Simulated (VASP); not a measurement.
Set up this calculation in VASP 6.6.1, as the native input.

* Task: single point
* Functional: r2SCAN
* Potentials or basis: VASP PAW PBE potentials, release 64 (Pt)
* Cutoff: 520 eV
* k mesh: 14 × 14 × 10
* Occupations: fermi-dirac, width 0.05 eV
* Spin: collinear spin
* Starting moments: [1.0, 1.0] μB
* Dipole correction: no
* Further INCAR settings: ALGO = Normal; EDIFF = 1e-06; NBANDS = 21

Pt:

```xyz
2
Lattice="-2.1408 2.4925 1.3128 2.4925 -2.1408 1.3128 2.4946 2.4946 -0.6687" Properties=species:S:1:pos:R:3 pbc="T T T"
Pt    4.9187    0.4223    0.6441
Pt    0.3333    2.5130    0.9785
```

One way to write it, as run:

POSCAR

```
Pt
1.0
   -2.1408253712      2.4925266574      1.3128017414
    2.4925266574     -2.1408253712      1.3128017414
    2.4946470662      2.4946470662     -0.6686601916
Pt
2
Direct
    0.0147791140      0.9852208860      1.0000000000
    0.7352208860      0.2647791140      0.5000000000
```

INCAR.step1

```
SYSTEM = Pt
PREC     = Accurate       ! precision mode
ENCUT    = 520            ! plane-wave cutoff, eV
ISMEAR   = -1             ! smearing method
SIGMA    = 0.05           ! smearing width, eV
LREAL    = .False.        ! projectors in reciprocal space
LASPH    = .True.         ! aspherical terms in the spheres
NELM     = 150            ! most SCF steps
ISPIN    = 2              ! spin polarisation
MAGMOM   = 1 1            ! initial moments
LMAXMIX  = 4              ! l up to which the mixer works
NBANDS   = 21             ! bands
GGA      = PE             ! functional
ALGO     = Normal         ! electronic algorithm
EDIFF    = 1E-4           ! SCF threshold, eV
LWAVE    = .True.         ! write WAVECAR
LCHARG   = .False.        ! write CHGCAR
KPAR     = 4
```

INCAR.step2

```
SYSTEM = Pt
PREC     = Accurate       ! precision mode
ENCUT    = 520            ! plane-wave cutoff, eV
EDIFF    = 1E-6           ! SCF threshold, eV
ISMEAR   = -1             ! smearing method
SIGMA    = 0.05           ! smearing width, eV
LREAL    = .False.        ! projectors in reciprocal space
LASPH    = .True.         ! aspherical terms in the spheres
NELM     = 150            ! most SCF steps
ALGO     = Normal         ! electronic algorithm
ISIF     = 2              ! what is computed and relaxed
LWAVE    = .False.        ! write WAVECAR
LCHARG   = .True.         ! write CHGCAR
ISPIN    = 2              ! spin polarisation
MAGMOM   = 1 1            ! initial moments
LORBIT   = 11             ! projections on sites
LMAXMIX  = 4              ! l up to which the mixer works
METAGGA  = R2SCAN         ! meta-GGA
LMIXTAU  = .True.       
LVHAR    = .True.       
NBANDS   = 21             ! bands
ISTART   = 1            
KPAR     = 4
```

KPOINTS

```
regular mesh
0
Gamma
  14 14 10
  0 0 0
```

Potentials or basis: VASP PAW PBE potentials, release 64 (Pt).

The run is started by

```bash
$ cat potpaw_PBE.64/Pt/POTCAR > POTCAR
$ cp INCAR.step1 INCAR
$ mpirun -np 4 vasp_std > vasp.out
$ cp INCAR.step2 INCAR
$ mpirun -np 4 vasp_std > vasp.out
```

Results of the run:

| Property | Result |
| --- | --- |
| Pressure | 11.7 GPa |
| Band gap on the k mesh | zero (filled and empty bands overlap) |
| Net moment | 0.00 μB per cell |
| Valence electrons inside the program's atomic spheres | Pt 9.39 |

Caveat: the cell stands under pressure; the PAW data sets were made with another functional, which shifts forces and pressure a little; spin-orbit coupling is left out, which moves the levels of the heavy elements.

Wall time 19 min on 4 MPI ranks on Oxide Virtual Turin-like Processor (shared host), peak memory 0.53 GiB a rank.
